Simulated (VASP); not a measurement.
Runs of VASP 6.6.1 on Si2Ni. The structure is that of space group Immm (No. 71), or close to it. The cells are those of the table. 

```csv
cell,gap on the mesh (eV),pressure (GPa),largest force (eV/Å)
"a = 4.068, b = 3.855, c = 3.855 Å, angles 56.3, 58.1, 58.1°, 3 atoms",none,2.1,0.85
"a = 4.104, b = 3.856, c = 3.856 Å, angles 55.6, 57.8, 57.8°, 3 atoms",none,2.9,1.02
"a = 3.563, b = 3.857, c = 3.857 Å, angles 64.9, 62.5, 62.5°, 3 atoms",none,3.7,1.20
"a = 4.032, b = 3.854, c = 3.854 Å, angles 56.9, 58.5, 58.5°, 3 atoms",none,(a),0.69
```

Alike in all rows: task single point; level PBE; potentials or basis VASP PAW PBE potentials, release 64 (Si, Ni); no spin polarisation; k mesh 16 × 16 × 16; cutoff (eV) 520; smearing gaussian 0.15 eV.

**Question.** Estimate the missing entries.

**Answer.** (a) 1.4.

Caveats: forces of over 1 eV/Å act on the atoms, so gaps and moduli don't describe the material at rest (at least some runs); the cell stands under pressure (at least some runs).

A gap of «none» marks levels without a gap at the run's occupations.

Timing: 4 timed runs behind this (PBE single point; inputs of 3 atoms) took 13 to 15 min of wall time each, on one MPI rank of Intel Xeon 8259CL. Launch command: `mpirun -np 1 vasp_std > vasp.out`. The hosts were shared, so the times are rough.
